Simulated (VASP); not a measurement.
Crystal: AgCl.

```xyz
2
Lattice="3.4308 0.0000 0.0000 0.0000 3.4308 0.0000 0.0000 0.0000 3.4308" Properties=species:S:1:pos:R:3 pbc="T T T"
Ag    0.0000    0.0000    0.0000
Cl    1.7154    1.7154    1.7154
```

| Property | Result |
| --- | --- |
| Program | VASP 6.6.1 |
| Task | relaxation of cell and atoms |
| Functional | PBEsol |
| Potentials or basis | VASP PAW PBE potentials, release 64 (Ag, Cl) |
| Cutoff | 600 eV |
| k mesh | 6 × 6 × 6 |
| Occupations | fermi-dirac, width 0.02 eV |
| Spin | no spin polarisation |

At the start: pressure -4.5 GPa; volume 20.19 Å³/atom.

**Question.** Where does the relaxation end?

**Answer.** Over 3 steps the energy falls by 26.8 meV/atom and the volume is 18.48 Å³/atom (-8.5 %); space group Pm-3m (No. 221, to 0.1 Å) before and after.

Step by step:
```csv
step,energy change (eV),largest force (eV/Å),pressure (GPa),volume (Å³)
1,0.0000,0.0000,-4.54,40.38
2,-0.0534,0.0000,-0.31,37.13
3,-0.0536,0.0000,-0.03,36.96
```

Final structure:
```
Ag Cl
1.0
     3.33087    0.00000    0.00000
     0.00000    3.33087    0.00000
     0.00000    0.00000    3.33087
Ag Cl
1 1
Direct
  0.00000 0.00000 0.00000
  0.50000 0.50000 0.50000
```

Caveat: the structure was generated, so it needn't be the stable form of AgCl; the PAW data sets were made with another functional, which shifts forces and pressure a little.

Run time: the PBEsol cell relaxation behind this (2 atoms in its input) needed 20 s on one MPI rank of AMD EPYC 9755. Launch command: `mpirun -np 1 vasp_std > vasp.out`. The host was shared with other jobs, which can slow a run.
